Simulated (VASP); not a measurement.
A run of VASP 6.6.1:

File INCAR:

```
  PREC = Accurate
  ENCUT = 500
  EDIFF = 1E-6
  ISMEAR = 0
  SIGMA = 0.1
  LREAL = False
  LASPH = True
  NELM = 120
  ALGO = Normal
  ISIF = 2
  LWAVE = False
  LCHARG = True
  GGA = PE
  LELF = True
  LVHAR = True
  NBANDS = 12
  GGA_COMPAT = False
```

Contents of KPOINTS:

```
Automatic mesh
0
Gamma
  20 20 20
```

The input POSCAR:

```
Cr
1.0
   -1.3798478376      1.3798478376      1.3798478376
    1.3798478376     -1.3798478376      1.3798478376
    1.3798478376      1.3798478376     -1.3798478376
Cr
1
Direct
    0.0000000000      0.0000000000      0.0000000000
```

Potentials or basis: VASP PAW PBE potentials, release 64 (Cr_pv).

Run with:

```bash
$ cat potpaw_PBE.64/Cr_pv/POTCAR > POTCAR
$ mpirun -np 1 vasp_std > vasp.out
```

Hardware: 1 thread of Intel Xeon 8481C, with other jobs on the host.

Task: How long does it take, and how much memory?

Result: Run time: 26 s on 1 thread of Intel Xeon 8481C (shared host), peak memory 0.14 GiB. Counts: scf iterations 11, k points 256.
